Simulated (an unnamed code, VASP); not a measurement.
Two plane-wave programs on MoS2

File INCAR:

```
SYSTEM = MoS2
PREC = Accurate ; ENCUT = 400
EDIFF = 1E-6 ; ISMEAR = 0
SIGMA = 0.04 ; LREAL = .FALSE.
LASPH = .TRUE. ; NELM = 120
ALGO = Normal ; ISIF = 2
LWAVE = .FALSE. ; LCHARG = .FALSE.
LDIPOL = .TRUE. ; IDIPOL = 3
DIPOL = 0.5 0.5 0.379 ; GGA = PS
IVDW = 12 ; NBANDS = 20
GGA_COMPAT = .FALSE. ; NELMDL = -8
```

Contents of KPOINTS:

```
Automatic mesh
0
G
  12 12 1
  0 0 0
```

File POSCAR:

```
MoS2
1.0
    3.1168847833      0.0000000000      0.0000000000
   -1.5584423917      2.6993014030      0.0000000000
    0.0000000000      0.0000000000     24.5200000000
S Mo
2 1
Direct
    0.6666666667      0.3333333333      0.3151404466
    0.6666666667      0.3333333333      0.4424893735
    0.3333333333      0.6666666667      0.3789438867
```

Input for the unnamed code:

```yaml
crystal:
  lattice:
    - [3.1168847833, 0.0, 0.0]
    - [-1.5584423917, 2.699301403, 0.0]
    - [0.0, 0.0, 24.52]
  atoms:
    - { symbol: S, position: [0.6666666667, 0.3333333333, 0.3151404466] }
    - { symbol: Mo, position: [0.3333333333, 0.6666666667, 0.3789438867] }
    - { symbol: S, position: [0.6666666667, 0.3333333333, 0.4424893735] }
basis:
  ecutwfc: 420
kpoints:
  mp_grid: { grid: [12, 12, 1] }
hamiltonian:
  xc: pbesol
  dispersion: d3bj
  pseudopotentials: { kind: paw, paw: { folder: soft_1 } }
scf:
  occupations: { method: gaussian, width: 0.04 }
  n_extra_bands: 7
  max_iter: 160
output:
  forces: true
  eigenvalues: true
efield:
  axis: 3
  dipole_correction: true
```

Alike in both runs: task single point; functional PBEsol; dispersion D3(BJ); k mesh 12 × 12 × 1; occupations gaussian, width 0.04 eV; no spin polarisation.

```csv
,VASP,unnamed code
version,VASP 6.6.1,unnamed code
potentials or method,"VASP PAW PBE potentials, release 64 (S, Mo_sv), cutoff 400 eV","scalar-relativistic, plane waves, PAW"
valence electrons in the cell,26,26
```

```tsv
	VASP	unnamed code	unnamed code less VASP
gap on the k mesh at the Fermi level (eV)	1.90	1.89	-0.005
least direct gap on the mesh (eV)	1.90	1.89	-0.005
rms of the force components (eV/Å)	0.050	0.049	-0.0006
```

VASP's potentials were made for PBE, not for PBEsol, and the unnamed code warns of the same on its side.

Cost of the runs:

- unnamed code: 3.1 s of wall time on 2 threads of an Intel Xeon 6975P-C (Granite Rapids), started by `dft run input.yaml --threads 2 --pin off --max-ram 5120MiB --backend cpu --events-out ev --progress --plain --runs-dir out`.

Each run was timed once on a shared host, so it is rough. A run may also have computed things that aren't shown. The unnamed code was a development build.
